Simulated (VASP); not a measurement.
**LiCoCl3: single point with PBE**

Crystal: LiCoCl3.

```
CELL_PARAMETERS angstrom
4.39257 0.00000 0.00000
0.00000 4.39257 0.00000
0.00000 0.00000 4.44761
ATOMIC_POSITIONS crystal
Li 0.50000 0.50000 0.51500
Co 0.00000 0.00000 0.00000
Cl 0.50000 0.50000 0.97500
Cl 0.00000 0.50000 0.48500
Cl 0.50000 0.00000 0.48500
```

```yaml
Program: VASP 6.6.1
Task: single point
Functional: PBE
Potentials_or_basis: VASP PAW PBE potentials, release 64 (Li_sv, Co, Cl)
Cutoff: 750 eV
k_mesh: 4 × 4 × 4
Occupations: gaussian, width 0.1 eV
Spin: collinear spin, ferromagnetic start
Starting_moments: "[0.0, 3.0, 0.0, 0.0, 0.0] μB"
Dipole_correction: no
Further_INCAR_settings: ALGO = Normal; EDIFF = 1e-06; NBANDS = 28
```

The pressure is 7.8 GPa and the largest force is 1.409 eV/Å. The band gap on the k mesh is zero (filled and empty bands overlap) and the net moment is 2.99 μB per cell. The site moments are Li -0.00; Co +2.47; Cl +0.12, +0.13 (each value once) μB. The valence electrons inside the program's atomic spheres are Li 2.13; Co 7.33; Cl 5.15.

Forces in eV/Å, atoms in the order of the input:
```
Li   0.000  0.000 -1.067
Co   0.000  0.000  0.259
Cl   0.000  0.000  1.409
Cl   0.000  0.000 -0.300
Cl   0.000  0.000 -0.300
```

Stress tensor (GPa, compression positive):
```
7.36 0.00 0.00
0.00 7.36 0.00
0.00 0.00 8.67
```

Levels at points of the mesh, in eV from the Fermi level:
Spin up:
```tsv
k point	band 14	band 15	band 16	band 17	band 18	band 19	band 20	band 21	band 22	band 23
(0.00, 0.00, 0.00)	-1.54	-1.51	-0.66	-0.66	-0.66	0.33	7.84	7.85	8.46	8.46
(0.50, 0.00, 0.00)	-2.27	-2.24	-1.24	-0.80	-0.76	2.98	4.71	7.10	7.13	9.31
(0.50, 0.50, 0.00)	-2.19	-1.74	-1.74	-0.50	-0.08	2.64	5.46	6.95	6.95	9.33
(0.00, 0.00, 0.50)	-2.33	-2.19	-1.23	-0.73	-0.73	2.91	4.76	7.19	7.19	9.38
(0.50, 0.00, 0.50)	-2.20	-1.74	-1.71	-0.61	-0.15	2.73	5.54	6.86	6.94	9.23
(0.50, 0.50, 0.50)	-0.60	-0.46	-0.23	-0.23	-0.16	0.25	8.18	8.18	8.18	8.78
```
Spin down:
| k point | band 11 | band 12 | band 13 | band 14 | band 15 | band 16 | band 17 | band 18 | band 19 | band 20 |
| --- | --- | --- | --- | --- | --- | --- | --- | --- | --- | --- |
| (0.00, 0.00, 0.00) | -1.02 | -1.02 | -0.53 | -0.52 | -0.52 | -0.03 | -0.02 | -0.02 | 0.87 | 7.98 |
| (0.50, 0.00, 0.00) | -2.17 | -1.04 | -0.98 | -0.91 | -0.31 | -0.01 | 0.53 | 0.54 | 3.60 | 4.94 |
| (0.50, 0.50, 0.00) | -2.31 | -1.05 | -0.85 | -0.42 | 0.09 | 0.24 | 0.48 | 0.48 | 3.33 | 5.82 |
| (0.00, 0.00, 0.50) | -2.18 | -0.94 | -0.94 | -0.91 | -0.32 | -0.01 | 0.53 | 0.53 | 3.52 | 4.99 |
| (0.50, 0.00, 0.50) | -2.34 | -1.08 | -0.86 | -0.53 | 0.09 | 0.18 | 0.47 | 0.49 | 3.40 | 5.91 |
| (0.50, 0.50, 0.50) | -0.53 | -0.39 | -0.09 | -0.09 | 0.05 | 0.06 | 0.10 | 0.10 | 0.86 | 8.27 |

It took 110 s on 1 thread of Intel(R) Xeon(R) Platinum 8559C (Emerald Rapids), on a shared host, peak memory 0.35 GiB.

Caveat: the cell stands under pressure; a cell with one magnetic atom can't hold antiferromagnetic order, which such compounds often take; semilocal functionals often make such compounds metallic where correlation or magnetic order opens a gap, which also shifts bond lengths; forces of over 1 eV/Å act on the atoms, so gaps and moduli don't describe the material at rest. With open d or f shells a metallic result of PBE can be an artefact of self-interaction; +U or a hybrid may open a gap.
